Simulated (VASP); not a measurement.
Write the native input for VASP 6.6.1 that does the following.

```
Task                   : single point
Functional             : PBE
Potentials or basis    : VASP PAW PBE potentials, release 64 (Sn_d, Ge_d, O)
Cutoff                 : 520 eV
k mesh                 : 8 × 8 × 4
Occupations            : gaussian, width 0.02 eV
Spin                   : no spin polarisation
Dipole correction      : no
Further INCAR settings : ALGO = Normal; EDIFF = 1e-07; NBANDS = 50
```

The structure of Sn3GeO4 lies in POSCAR:

```
Sn3GeO4
1.0
    3.7844881373      0.0000000000      0.0000000000
    0.0000000000      3.7844881373      0.0000000000
    0.0000000000      0.0000000000      9.4326461715
Sn Ge O
3 1 4
Direct
    0.5000000000      0.5000000000      0.1303689492
    0.5000000000      0.5000000000      0.6149762097
    0.0000000000      0.0000000000      0.8800987243
    0.0000000000      0.0000000000      0.3869090052
    0.0000000000      0.5000000000      0.0043548083
    0.0000000000      0.5000000000      0.4894682475
    0.5000000000      0.0000000000      0.0043548083
    0.5000000000      0.0000000000      0.4894682475
```

The input as run:

INCAR

```
PREC = Accurate ; ENCUT = 520
EDIFF = 1E-7 ; ISMEAR = 0
SIGMA = 0.02 ; LREAL = F
LASPH = T ; NELM = 80
ALGO = Normal ; ISIF = 2
LWAVE = F ; LCHARG = F
GGA = PE ; NBANDS = 50
```

KPOINTS

```
Automatic mesh
0
Gamma
  8 8 4
```

Potentials or basis: VASP PAW PBE potentials, release 64 (Sn_d, Ge_d, O).

The run is started by

```console
$ cat potpaw_PBE.64/Sn_d/POTCAR potpaw_PBE.64/Ge_d/POTCAR potpaw_PBE.64/O/POTCAR > POTCAR
$ mpirun -np 1 vasp_std > vasp.out
```

Results of the run:

The pressure is 2.0 GPa and the largest force is 0.096 eV/Å. The band gap on the k mesh is 0.43 eV (least direct gap 1.57 eV).

Caveat: spin-orbit coupling is left out, which moves the levels of the heavy elements.

It took 3 min on 1 thread of AMD EPYC 9R45 96-Core Processor (Zen 5), with other jobs on the host, peak memory 0.35 GiB.
